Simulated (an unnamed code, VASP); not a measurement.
# Zn in VASP and in the unnamed code

Contents of INCAR:

```
  PREC = Accurate
  ENCUT = 400
  EDIFF = 1E-6
  ISMEAR = 0
  SIGMA = 0.1
  LREAL = F
  LASPH = T
  NELM = 120
  ALGO = Normal
  ISIF = 2
  LWAVE = F
  LCHARG = F
  GGA = PE
  NBANDS = 12
  GGA_COMPAT = F
```

KPOINTS

```
regular mesh
0
Gamma
  8 8 8
```

Contents of POSCAR:

```
Zn
1.0
    4.2755173300      0.0000000000      0.0000000000
    0.0000000000      4.2755173300      0.0000000000
    0.0000000000      0.0000000000      4.2755173300
Zn
1
Direct
    0.0000000000      0.0000000000      0.0000000000
```

Input for the unnamed code:

```yaml
crystal:
  lattice:
    - [4.27551733, 0.0, 0.0]
    - [0.0, 4.27551733, 0.0]
    - [0.0, 0.0, 4.27551733]
  atoms:
    - { symbol: Zn, position: [0.0, 0.0, 0.0] }
basis:
  ecutwfc: 420
  fft_grid_basis: typed
kpoints:
  mp_grid: { grid: [8, 8, 8] }
hamiltonian:
  xc: pbe
scf:
  occupations: { method: gaussian, width: 0.1 }
output:
  forces: true
  stress: true
  eigenvalues: true
  bader: true
  write_density: true
  volumetric_format: npy
```

Alike in both runs: task single point; functional PBE; k mesh 8 × 8 × 8; occupations gaussian, width 0.1 eV; no spin polarisation.

```csv
,VASP,unnamed code
version,VASP 6.6.1,unnamed code
potentials or method,"VASP PAW PBE potentials, release 64 (Zn), cutoff 400 eV","scalar-relativistic, plane waves, PAW"
valence electrons in the cell,12,12
```

```tsv
	VASP	unnamed code	unnamed code less VASP
gap on the k mesh at the Fermi level (eV)	1.87	1.87	0.000
```

With one functional, cell and mesh, what is left measures potentials, basis and numerics.

How long it took:

- unnamed code: 5.9 s of wall time on 1 thread of an AMD EPYC 7R43 (Zen 3), started by `dft run input.yaml --threads 1 --pin off --max-ram 2560MiB --backend cpu --events-out ev --progress --plain --runs-dir out`.

Each run was timed once on a host shared with other jobs, which can slow it. A run may also have computed things that aren't shown. The unnamed code was a development build.
